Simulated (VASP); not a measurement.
LiMg3, 4 atoms in the cell. It takes space group Imm2 (No. 44, orthorhombic). Conventional cell: a = 3.123 Å, b = 9.758 Å, c = 5.672 Å, α = 90.00°, β = 90.00°, γ = 90.00°. Within 3.9 Å of Li (site symmetry mm2) lie 10 Mg at 2.99 to 3.36 Å and 2 Li at 3.12 Å. Within 4.0 Å of Mg (site symmetry mm2) lie 8 Mg at 3.04 to 3.12 Å and 4 Li at 3.12 to 3.36 Å. Mg (site symmetry m) has 3 Li at 2.99 to 3.18 Å and 9 Mg at 3.04 to 3.24 Å within 3.9 Å.  This cell differs from its parent crystal: strained and its atoms moved.

| Quantity | Value |
| --- | --- |
| Program | VASP 6.6.1 |
| Task | single point |
| Functional | PBEsol |
| Potentials or basis | VASP PAW PBE potentials, release 64 (Li_sv, Mg) |
| Cutoff | 520 eV |
| k mesh | 16 × 16 × 16 |
| Occupations | gaussian, width 0.1 eV |
| Spin | no spin polarisation |
| Dipole correction | no |
| Further INCAR settings | ALGO = Normal; EDIFF = 1e-06; NBANDS = 12 |

Potentials or basis: VASP PAW PBE potentials, release 64 (Li_sv, Mg).

Launch:

```console
$ cat potpaw_PBE.64/Li_sv/POTCAR potpaw_PBE.64/Mg/POTCAR > POTCAR
$ mpirun -np 1 vasp_std > vasp.out
```

Hardware: 1 thread of Intel(R) Xeon(R) 6975P-C (Granite Rapids) (shared host).

Q: Estimate the wall time of this run.

A: Run time: 6.1 min on 1 thread of Intel(R) Xeon(R) 6975P-C (Granite Rapids), with other jobs on the host, peak memory 0.79 GiB. Counts: scf iterations 11, k points 621.
